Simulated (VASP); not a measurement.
A run of VASP 6.6.1:

File INCAR:

```
SYSTEM = Hf
PREC = Accurate
ENCUT = 500
EDIFF = 1E-7
ISMEAR = 0
SIGMA = 0.1
LREAL = .FALSE.
LASPH = .TRUE.
NELM = 120
ALGO = Normal
ISIF = 3
LWAVE = .FALSE.
LCHARG = .FALSE.
IBRION = 2
NSW = 100
EDIFFG = -0.05
PSTRESS = 500.0
GGA_COMPAT = .FALSE.
NELMIN = 4
```

The input KPOINTS:

```
regular mesh
0
G
  8 8 8
  0 0 0
```

Contents of POSCAR:

```
Hf
1.0
   -1.8050000000      1.8050000000      1.8050000000
    1.8050000000     -1.8050000000      1.8050000000
    1.8050000000      1.8050000000     -1.8050000000
Hf
1
Direct
    0.0000000000      0.0000000000      0.0000000000
```

Potentials or basis: VASP PAW LDA potentials, release 64 (Hf_pv).

Run with:

```console
$ cat potpaw_LDA.64/Hf_pv/POTCAR > POTCAR
$ mpirun -np 1 vasp_std > vasp.out
```

Hardware: 1 thread of Intel Xeon 8481C, on a shared host.

Q: Estimate the wall time of this run.

A: It took 20 s on 1 thread of Intel Xeon 8481C (shared host), peak memory 0.17 GiB. Counts: scf iterations 60, k points 29, ion steps 6.
